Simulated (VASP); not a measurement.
# Cd (P6_3/mmc) in VASP: further runs

The runs below take Cd through single point, with PBE.

Everything below comes from runs of VASP 6.6.1. Logs are shortened: lines on timing, memory, paths and dates and some standing lists are left out, and cuts for length are marked.

## 1. The cell of the first run

It takes space group P6_3/mmc (No. 194, hexagonal). The conventional cell has a = 3.001 Å, b = 3.001 Å, c = 5.926 Å, α = 90.00°, β = 90.00°, γ = 120.00°. Within 4.0 Å of Cd (site symmetry -6m2) lie 12 Cd at 3.00 to 3.43 Å.

## 2. Single point, PBE

Input file INCAR:

```
SYSTEM = Cd
PREC = Accurate
ENCUT = 520
EDIFF = 1E-6
ISMEAR = -1
SIGMA = 1.0
LREAL = .False.
LASPH = .True.
NELM = 60
ALGO = Normal
ISIF = 2
LWAVE = .False.
LCHARG = .False.
GGA = PE
NBANDS = 19
```

Input file KPOINTS:

```
regular mesh
0
Gamma
  12 12 6
  0 0 0
```

Input file POSCAR:

```
Cd
1.0
    3.0007103730      0.0000000000      0.0000000000
   -1.5003551865      2.5986914124      0.0000000000
    0.0000000000      0.0000000000      5.9261569577
Cd
2
Direct
    0.3333333333      0.6666666667      0.2500000000
    0.6666666667      0.3333333333      0.7500000000
```

Potentials or basis: VASP PAW PBE potentials, release 64 (Cd).

On the command line:

```
cat potpaw_PBE.64/Cd/POTCAR > POTCAR
mpirun -np 1 vasp_std > vasp.out
```

OUTCAR:

```text
SYSTEM = Cd
   PREC = Accurate
   ENCUT = 520
   EDIFF = 1E-6
   ISMEAR = -1
   LREAL = .False.
   LASPH = .True.
   NELM = 60
   ISIF = 2
   GGA = PE

 ion  position               nearest neighbor table
   1  0.333  0.667  0.250-   2 3.43   2 3.43   2 3.43   2 3.43   2 3.43   2 3.43
   2  0.667  0.333  0.750-   1 3.43   1 3.43   1 3.43   1 3.43   1 3.43   1 3.43

  LATTYP: Found a hexagonal cell.
 ALAT       =     3.0007103730
 C/A-ratio  =     1.9749180098

  Lattice vectors:

 A1 = (   3.0007103730,   0.0000000000,   0.0000000000)
 A2 = (  -1.5003551865,   2.5986914124,   0.0000000000)
 A3 = (   0.0000000000,   0.0000000000,   5.9261569577)

Analysis of symmetry for initial positions (statically):
=====================================================================
 Subroutine PRICEL returns:
 Original cell was already a primitive cell.

 Routine SETGRP: Setting up the symmetry group for a
 hexagonal supercell.

 Subroutine GETGRP returns: Found 24 space group operations
 (whereof 12 operations were pure point group operations)
 out of a pool of 24 trial point group operations.

The static configuration has the point symmetry D_3d.
 The point group associated with its full space group is D_6h.

Analysis of symmetry for dynamics (positions and initial velocities):
=====================================================================
 Subroutine PRICEL returns:
 Original cell was already a primitive cell.

 Routine SETGRP: Setting up the symmetry group for a
 hexagonal supercell.

 Subroutine GETGRP returns: Found 24 space group operations
 (whereof 12 operations were pure point group operations)
 out of a pool of 24 trial point group operations.

The dynamic configuration has the point symmetry D_3d.
 The point group associated with its full space group is D_6h.

 Subroutine INISYM returns: Found 24 space group operations
 (whereof 12 operations are pure point group operations),
 and found     1 'primitive' translations

----------------------------------------------------------------------------------------

                                     Primitive cell

  volume of cell :      46.2117

  direct lattice vectors                    reciprocal lattice vectors
     3.000710373  0.000000000  0.000000000     0.333254422  0.192404530  0.000000000
    -1.500355186  2.598691412  0.000000000     0.000000000  0.384809060  0.000000000
     0.000000000  0.000000000  5.926156958     0.000000000  0.000000000  0.168743421

[... 81 lines left out ...]
   ENCUT  =  520.0 eV  38.22 Ry    6.18 a.u.   5.58  5.58 11.02*2*pi/ulx,y,z
   NELM   =     60;   NELMIN=  2; NELMDL= -5     # of ELM steps
   EDIFF  = 0.1E-05   stopping-criterion for ELM
   LREAL  =      F    real-space projection
   EDIFFG = 0.1E-04   stopping-criterion for IOM
   NSW    =      0    number of steps for IOM
   IBRION =     -1    ionic relax: 0-MD 1-quasi-New 2-CG
   NFREE  =      0    steps in history (QN), initial steepest desc. (CG)
   ISIF   =      2    stress and relaxation
   ISYM   =      2    0-nonsym 1-usesym 2-fastsym
   POTIM  = 0.5000    time-step for ionic-motion
   TEBEG  =    0.0;   TEEND  =   0.0 temperature during run
   PSTRESS=    0.0 pullay stress
   NELECT =      24.0000    total number of electrons
   NUPDOWN=      -1.0000    fix difference up-down
   EMIN   =  10.00;   EMAX   =-10.00  energy-range for DOS
   EFERMI =   0.00;   METHOD = LEGACY
   ISMEAR =    -1;   SIGMA  =   1.00  broadening in eV -4-tet -1-fermi 0-gaus
   EFERMI_NEDOS =   21; number of points for ismear=-14 and -15
   IALGO  =     38    algorithm
   IMIX   =      4    mixing-type and parameters
     AMIX     =   0.40;   BMIX     =  1.00
     AMIX_MAG =   1.60;   BMIX_MAG =  1.00
  volume/ion in A,a.u.               =      23.11       155.93
  Fermi-wavevector in a.u.,A,eV,Ry     =   1.315915  2.486719 23.560298  1.731633
  Thomas-Fermi vector in A             =   2.446064
   LORBIT       =      0    0 simple, 1 ext, 2 COOP (PROOUT), +10 PAW based schemes
   GGA     = PE    functional components
   LHFCALC =     F    Hartree Fock is set to
   AEXX    =    0.0000 exact exchange contribution
   IVDW    =     0    specifies the selected vdW correction
   LEPSILON=     F    determine dielectric tensor
   LRPA    =     F    only Hartree local field effects (RPA)
 non-spin polarized calculation
  energy-cutoff  :      520.00
  volume of cell :       46.21
 maximum number of plane-waves:      1271
 NGX is ok and might be reduce to    24

 number of electron      24.0000002 magnetization

 Free energy of the ion-electron system (eV)
  ---------------------------------------------------
  ext. energy  EPLUGINS =         0.00000000
  ---------------------------------------------------
  free energy    TOTEN  =        -2.62559855 eV

  energy without entropy =       -0.25895248  energy(sigma->0) =       -1.44227551

 E-fermi :   2.3641     XC(G=0): -10.6617

 val. band max:        2.3522072955   @ k =   0.3333   0.1667   0.1667
 cond. band min:       2.4369531274   @ k =   0.2500   0.0833   0.0000
 fundamental gap:      0.0847458319
 Fermi energy:         2.3641142709

 k-point     1 :       0.0000    0.0000    0.0000
  band No.  band energies     occupation
      1      -7.1827      1.99986
      2      -7.0078      1.99983
      3      -6.6323      1.99975
      4      -6.6323      1.99975
      5      -6.5983      1.99974
      6      -6.5983      1.99974
[... 505 lines left out ...]
      6      -6.2501      1.99964
[... 11 lines left out ...]
     18      14.0286      0.00002
     19      15.3862      0.00000

 [... further k-points ...]

------------------------ aborting loop because EDIFF is reached ----------------------------------------

  FORCE on cell =-STRESS in cart. coord.  units (eV):
  Direction    XX          YY          ZZ          XY          YZ          ZX
  --------------------------------------------------------------------------------------
  -------------------------------------------------------------------------------------
  Total        1.6128497      1.6128497      0.5425269      0.0000000      0.0000000      0.0000000
  in kB       55.9181176     55.9181176     18.8096148      0.0000000      0.0000000      0.0000000
  external PRESSURE =      43.5486167 kB  Pullay stress =       0.0000000 kB

 VOLUME and BASIS-vectors are now :
 -----------------------------------------------------------------------------
  energy-cutoff  :      520.00
  volume of cell :       46.21
      direct lattice vectors                 reciprocal lattice vectors
     3.000710373  0.000000000  0.000000000     0.333254422  0.192404530  0.000000000
    -1.500355186  2.598691412  0.000000000     0.000000000  0.384809060  0.000000000
     0.000000000  0.000000000  5.926156958     0.000000000  0.000000000  0.168743421

 POSITION                                       TOTAL-FORCE (eV/Angst)
 -----------------------------------------------------------------------------------
     -0.00000      1.73246      1.48154        -0.000000      0.000000      0.000000
      1.50036      0.86623      4.44462         0.000000      0.000000      0.000000
 -----------------------------------------------------------------------------------
    total drift:                               -0.000000      0.000000     -0.000000

  FREE ENERGIE OF THE ION-ELECTRON SYSTEM (eV)
  ---------------------------------------------------
  free  energy   TOTEN  =        -2.6255985485 eV

  energy  without entropy=       -0.2589524779  energy(sigma->0) =       -1.44227551
```

It took 42 s on 1 thread of Intel Xeon Platinum 8259CL at 2.50GHz (Skylake/Cascade Lake), shared host; peak memory 0.2 GiB.

What came out:

```yaml
Free_energy: -2.6256 eV
Pressure: 4.4 GPa
Band_gap_on_the_k_mesh: zero (bands 12 and 13 overlap by 4.10 eV)
```

Stress tensor (GPa, compression positive):
```
5.59 0.00 0.00
0.00 5.59 0.00
0.00 0.00 1.88
```

Levels at points of the mesh, in eV from the Fermi level:
```
           k point  band 9  band 10  band 11  band 12  band 13  band 14  band 15  band 16
(0.00, 0.00, 0.00)   -8.28    -8.28    -8.24    -3.38    -2.72     9.17    13.30    14.71
(0.50, 0.00, 0.00)   -8.01    -7.99    -1.89    -1.47     1.78     2.80     3.16     5.17
(0.00, 0.00, 0.50)   -8.36    -8.36    -6.92    -6.92     3.01     3.01    15.01    15.01
(0.50, 0.00, 0.50)   -8.00    -8.00    -1.16    -1.16     0.22     0.22     7.49     7.49
```

Caveat: the cell stands under pressure; so wide a smearing shifts energies and pressures.

(Continued in part 2 of 2.)

The gap in the log of VASP goes by the Fermi energy; the results here count the filled bands.